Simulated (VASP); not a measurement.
# MgBrF in VASP: further runs, part 2 of 3

VASP 6.6.1. Earlier steps stand in the parts before.

**4. Single point, PBE**

This run uses another cell than the first one.

File INCAR:

```
  ALGO = Normal
  DIPOL = 0.5 0.5 0.310
  EDIFF = 1E-6
  ENCUT = 520
  GGA = PE
  IDIPOL = 3
  ISIF = 2
  ISMEAR = -1
  LASPH = True
  LCHARG = False
  LDIPOL = True
  LREAL = False
  LWAVE = False
  NBANDS = 15
  NELM = 80
  PREC = Accurate
  SIGMA = 0.02
```

File KPOINTS:

```
k-points
0
Gamma
  12 12 1
```

File POSCAR:

```
MgBrF
1.0
    3.4836060161      0.0000000000      0.0000000000
   -1.7418030080      3.0168913067      0.0000000000
    0.0000000000      0.0000000000     28.9875577360
Mg F Br
1 1 1
Direct
    0.0000000000      0.0000000000      0.3196952292
    0.3333333333      0.6666666667      0.3479927643
    0.6666666667      0.3333333333      0.2637461151
```

Potentials or basis: VASP PAW PBE potentials, release 64 (Mg, F, Br).

On the command line:

```console
> cat potpaw_PBE.64/Mg/POTCAR potpaw_PBE.64/F/POTCAR potpaw_PBE.64/Br/POTCAR > POTCAR
> mpirun -np 1 vasp_std > vasp.out
```

OUTCAR:

```text
EDIFF = 1E-6
   ENCUT = 520
   GGA = PE
   ISIF = 2
   ISMEAR = -1
   LASPH = True
   LREAL = False
   NELM = 80
   PREC = Accurate

 ion  position               nearest neighbor table
   1  0.000  0.000  0.320-   2 2.17   2 2.17   2 2.17   3 2.58   3 2.58   3 2.58
   2  0.333  0.667  0.348-   1 2.17   1 2.17   1 2.17
   3  0.667  0.333  0.264-   1 2.58   1 2.58   1 2.58

  LATTYP: Found a hexagonal cell.
 ALAT       =     3.4836060161
 C/A-ratio  =     8.3211355136

  Lattice vectors:

 A1 = (   3.4836060161,   0.0000000000,   0.0000000000)
 A2 = (  -1.7418030080,   3.0168913067,   0.0000000000)
 A3 = (   0.0000000000,   0.0000000000,  28.9875577360)

Analysis of symmetry for initial positions (statically):
=====================================================================
 Subroutine PRICEL returns:
 Original cell was already a primitive cell.

 Routine SETGRP: Setting up the symmetry group for a
 hexagonal supercell.

 Subroutine GETGRP returns: Found  6 space group operations
 (whereof  6 operations were pure point group operations)
 out of a pool of 24 trial point group operations.

The static configuration has the point symmetry C_3v.

Analysis of symmetry for dynamics (positions and initial velocities):
=====================================================================
 Subroutine PRICEL returns:
 Original cell was already a primitive cell.

 Routine SETGRP: Setting up the symmetry group for a
 hexagonal supercell.

 Subroutine GETGRP returns: Found  6 space group operations
 (whereof  6 operations were pure point group operations)
 out of a pool of 24 trial point group operations.

The dynamic configuration has the point symmetry C_3v.

 Subroutine INISYM returns: Found  6 space group operations
 (whereof  6 operations are pure point group operations),
 and found     1 'primitive' translations

----------------------------------------------------------------------------------------

                                     Primitive cell

  volume of cell :     304.6494

[... 127 lines left out ...]

 Free energy of the ion-electron system (eV)
  ---------------------------------------------------
  ext. energy  EPLUGINS =         0.00000000
  ---------------------------------------------------
  free energy    TOTEN  =       -11.81901397 eV

  energy without entropy =      -11.81901397  energy(sigma->0) =      -11.81901397

 E-fermi :  -3.9627     XC(G=0):  -1.9321

 val. band max:       -4.4561287375   @ k =   0.0000   0.0000   0.0000
 cond. band min:      -1.5736874330   @ k =   0.0000   0.0000   0.0000
 fundamental gap:      2.8824413045
 Fermi energy:        -3.9627157817

 k-point     1 :       0.0000    0.0000    0.0000
  band No.  band energies     occupation
      1     -27.6219      2.00000
      2     -18.8374      2.00000
      3      -9.3513      2.00000
      4      -9.0797      2.00000
      5      -9.0797      2.00000
      6      -7.0329      2.00000
      7      -4.4561      2.00000
      8      -4.4561      2.00000
      9      -1.5737      0.00000
     10       0.6019      0.00000
     11       0.9684      0.00000
     12       1.5360      0.00000
     13       1.8965      0.00000
     14       2.3729      0.00000
[... 311 lines left out ...]
      2     -17.9149      2.00000
      3      -9.8973      2.00000
      4      -9.8002      2.00000
      5      -9.0732      2.00000
      6      -7.5208      2.00000
      7      -6.9763      2.00000
      8      -6.1271      2.00000
      9       2.1220      0.00000
     10       3.1863      0.00000
     11       3.3490      0.00000
     12       3.8716      0.00000
     13       5.4644      0.00000
     14       5.5982      0.00000
     15       6.0912      0.00000

------------------------ aborting loop because EDIFF is reached ----------------------------------------

 vacuum level on the upper side and lower side of the slab       (xc-potential included)        -0.736         0.719

  FORCE on cell =-STRESS in cart. coord.  units (eV):
  Direction    XX          YY          ZZ          XY          YZ          ZX
  --------------------------------------------------------------------------------------
  -------------------------------------------------------------------------------------
  Total        0.4648035      0.4648035      0.3587959      0.0000000      0.0000000      0.0000000
  in kB        2.4444413      2.4444413      1.8869384      0.0000000      0.0000000      0.0000000
  external PRESSURE =       2.2586070 kB  Pullay stress =       0.0000000 kB

 VOLUME and BASIS-vectors are now :
 -----------------------------------------------------------------------------
  energy-cutoff  :      520.00
  volume of cell :      304.65
      direct lattice vectors                 reciprocal lattice vectors
     3.483606016  0.000000000  0.000000000     0.287058868  0.165733515  0.000000000
    -1.741803008  3.016891307  0.000000000     0.000000000  0.331467030  0.000000000
     0.000000000  0.000000000 28.987557736     0.000000000  0.000000000  0.034497560

 POSITION                                       TOTAL-FORCE (eV/Angst)
 -----------------------------------------------------------------------------------
      0.00000      0.00000      9.26718        -0.000000      0.000000      0.054823
     -0.00000      2.01126     10.08746         0.000000     -0.000000      0.128095
      1.74180      1.00563      7.64536        -0.000000     -0.000000     -0.182918
 -----------------------------------------------------------------------------------
    total drift:                                0.000000     -0.000000      0.001365

  FREE ENERGIE OF THE ION-ELECTRON SYSTEM (eV)
  ---------------------------------------------------
  free  energy   TOTEN  =       -11.8190139695 eV

  energy  without entropy=      -11.8190139695  energy(sigma->0) =      -11.81901397

 vacuum level on the upper side and lower side of the slab         0.600         2.083
```

OSZICAR:

```text
N       E                     dE             d eps       ncg     rms          rms(c)
DAV:   1     0.154593093482E+03    0.15459E+03   -0.48930E+03   586   0.722E+02
DAV:   2     0.887360689998E+01   -0.14572E+03   -0.13234E+03  1049   0.158E+02
DAV:   3    -0.123934386665E+02   -0.21267E+02   -0.21153E+02   752   0.836E+01
[... 15 lines left out ...]
DAV:  19    -0.118190026558E+02   -0.10731E-04   -0.40379E-07   518   0.286E-03    0.714E-04
DAV:  20    -0.118190099814E+02   -0.73256E-05   -0.21693E-07   495   0.214E-03    0.745E-04
DAV:  21    -0.118190116094E+02   -0.16281E-05   -0.32239E-08   551   0.939E-04    0.335E-04
DAV:  22    -0.118190137804E+02   -0.21710E-05   -0.46151E-08   502   0.109E-03    0.363E-04
DAV:  23    -0.118190139695E+02   -0.18911E-06   -0.47456E-09   635   0.449E-04
   1 F= -.11819014E+02 E0= -.11819014E+02  d E =-.300903E-12
```

stdout:

```text
POSCAR found type information on POSCAR MgF Br
 POSCAR found :  3 types and       3 ions
 scaLAPACK will be used
 LDA part: xc-table for (Slater+PW92), standard interpolation
 POSCAR, INCAR and KPOINTS ok, starting setup
 FFT: planning ... GRIDC
 FFT: planning ... GRID_SOFT
 FFT: planning ... GRID
 WAVECAR not read
 entering main loop
```

It took 2.6 min on 1 thread of Intel Xeon Platinum 8259CL at 2.50GHz (Skylake/Cascade Lake), shared host; peak memory 0.47 GiB.

Results:

```yaml
Free_energy: -11.8190 eV
Largest_force: 0.183 eV/Å
Band_gap_on_the_k_mesh: 2.88 eV
```

Forces on the atoms (eV/Å):
```
Mg   0.000  0.000  0.055
F    0.000  0.000  0.128
Br   0.000  0.000 -0.183
```

**5. Single point, LDA**

This run uses another cell than the first one.

File INCAR:

```
PREC     = Accurate       # precision mode
ENCUT    = 520            # plane-wave cutoff, eV
EDIFF    = 1E-6           # SCF threshold, eV
ISMEAR   = 0              # smearing method
SIGMA    = 0.01           # smearing width, eV
LREAL    = F              # projectors in reciprocal space
LASPH    = T              # aspherical terms in the spheres
NELM     = 60             # most SCF steps
ALGO     = Normal         # electronic algorithm
ISIF     = 2              # what is computed and relaxed
LWAVE    = F              # write WAVECAR
LCHARG   = F              # write CHGCAR
LDIPOL   = T            
IDIPOL   = 3            
DIPOL    = 0.5 0.5 0.310
NBANDS   = 15             # bands
```

File KPOINTS:

```
regular mesh
0
Gamma
  12 12 1
```

POSCAR is that of step 4.

Potentials or basis: VASP PAW LDA potentials, release 64 (Mg, F, Br).

On the command line:

```console
> cat potpaw_LDA.64/Mg/POTCAR potpaw_LDA.64/F/POTCAR potpaw_LDA.64/Br/POTCAR > POTCAR
> mpirun -np 1 vasp_std > vasp.out
```

OUTCAR:

```text
PREC = Accurate
   ENCUT = 520
   EDIFF = 1E-6
   ISMEAR = 0
   LREAL = F
   LASPH = T
   NELM = 60
   ISIF = 2

 ion  position               nearest neighbor table
   1  0.000  0.000  0.320-   2 2.17   2 2.17   2 2.17   3 2.58   3 2.58   3 2.58
   2  0.333  0.667  0.348-   1 2.17   1 2.17   1 2.17
   3  0.667  0.333  0.264-   1 2.58   1 2.58   1 2.58

  LATTYP: Found a hexagonal cell.
 ALAT       =     3.4836060161
 C/A-ratio  =     8.3211355136

  Lattice vectors:

 A1 = (   3.4836060161,   0.0000000000,   0.0000000000)
 A2 = (  -1.7418030080,   3.0168913067,   0.0000000000)
 A3 = (   0.0000000000,   0.0000000000,  28.9875577360)

Analysis of symmetry for initial positions (statically):
=====================================================================
 Subroutine PRICEL returns:
 Original cell was already a primitive cell.

 Routine SETGRP: Setting up the symmetry group for a
 hexagonal supercell.

 Subroutine GETGRP returns: Found  6 space group operations
 (whereof  6 operations were pure point group operations)
 out of a pool of 24 trial point group operations.

The static configuration has the point symmetry C_3v.
[... 183 lines left out ...]
     13       1.9077      0.00000
     14       2.1246      0.00000
[... 311 lines left out ...]
      2     -18.1587      2.00000
      3     -10.2376      2.00000
      4     -10.1352      2.00000
      5      -9.3859      2.00000
      6      -7.7996      2.00000
      7      -7.2506      2.00000
      8      -6.3630      2.00000
      9       1.6482      0.00000
     10       2.7270      0.00000
     11       2.9395      0.00000
     12       3.5022      0.00000
     13       5.3701      0.00000
     14       5.5781      0.00000
     15       5.8633      0.00000

------------------------ aborting loop because EDIFF is reached ----------------------------------------

 vacuum level on the upper side and lower side of the slab       (xc-potential included)        -0.702         0.686

  FORCE on cell =-STRESS in cart. coord.  units (eV):
  Direction    XX          YY          ZZ          XY          YZ          ZX
  --------------------------------------------------------------------------------------
  -------------------------------------------------------------------------------------
  Total       -1.3264670     -1.3264670     -0.6613644     -0.0000000      0.0000000     -0.0000000
  in kB       -6.9760037     -6.9760037     -3.4781724     -0.0000000      0.0000000     -0.0000000
  external PRESSURE =      -5.8100599 kB  Pullay stress =       0.0000000 kB

 VOLUME and BASIS-vectors are now :
 -----------------------------------------------------------------------------
  energy-cutoff  :      520.00
  volume of cell :      304.65
      direct lattice vectors                 reciprocal lattice vectors
     3.483606016  0.000000000  0.000000000     0.287058868  0.165733515  0.000000000
    -1.741803008  3.016891307  0.000000000     0.000000000  0.331467030  0.000000000
     0.000000000  0.000000000 28.987557736     0.000000000  0.000000000  0.034497560

 POSITION                                       TOTAL-FORCE (eV/Angst)
 -----------------------------------------------------------------------------------
      0.00000      0.00000      9.26718         0.000000      0.000000      0.019195
     -0.00000      2.01126     10.08746        -0.000000     -0.000000     -0.266948
      1.74180      1.00563      7.64536         0.000000     -0.000000      0.247753
 -----------------------------------------------------------------------------------
    total drift:                                0.000001     -0.000001      0.000897

  FREE ENERGIE OF THE ION-ELECTRON SYSTEM (eV)
  ---------------------------------------------------
  free  energy   TOTEN  =       -13.2007083380 eV

  energy  without entropy=      -13.2007083380  energy(sigma->0) =      -13.20070834

 vacuum level on the upper side and lower side of the slab         0.657         2.071
```

OSZICAR:

```text
N       E                     dE             d eps       ncg     rms          rms(c)
DAV:   1     0.152558057606E+03    0.15256E+03   -0.49040E+03   586   0.722E+02
DAV:   2     0.701803612547E+01   -0.14554E+03   -0.13238E+03  1056   0.159E+02
DAV:   3    -0.137770667383E+02   -0.20795E+02   -0.20681E+02   752   0.829E+01
[... 15 lines left out ...]
DAV:  19    -0.132006944120E+02   -0.92781E-05   -0.20411E-07   537   0.221E-03    0.868E-04
DAV:  20    -0.132007039116E+02   -0.94996E-05   -0.33943E-07   490   0.282E-03    0.582E-04
DAV:  21    -0.132007052643E+02   -0.13526E-05   -0.34056E-08   614   0.106E-03    0.335E-04
DAV:  22    -0.132007077070E+02   -0.24427E-05   -0.43241E-08   481   0.114E-03    0.239E-04
DAV:  23    -0.132007083380E+02   -0.63097E-06   -0.13003E-08   565   0.595E-04
   1 F= -.13200708E+02 E0= -.13200708E+02  d E =-.862241E-12
```

stdout:

```text
POSCAR found type information on POSCAR MgF Br
 POSCAR found :  3 types and       3 ions
 scaLAPACK will be used
 LDA part: xc-table for (Slater(with rela. corr.)+CA(PZ))
 , standard interpolation
 POSCAR, INCAR and KPOINTS ok, starting setup
 FFT: planning ... GRIDC
 FFT: planning ... GRID_SOFT
 FFT: planning ... GRID
 WAVECAR not read
 entering main loop
```

It took 2.6 min on 1 thread of Intel Xeon Platinum 8259CL at 2.50GHz (Skylake/Cascade Lake), shared host; peak memory 0.39 GiB.

Results:

```
Free energy            : -13.2007 eV
Largest force          : 0.267 eV/Å
Band gap on the k mesh : 2.72 eV
```

Forces in eV/Å, atoms in the order of the input:
```
Mg   0.000  0.000  0.019
F    0.000  0.000 -0.267
Br   0.000  0.000  0.248
```

[end of part 2 of 3]
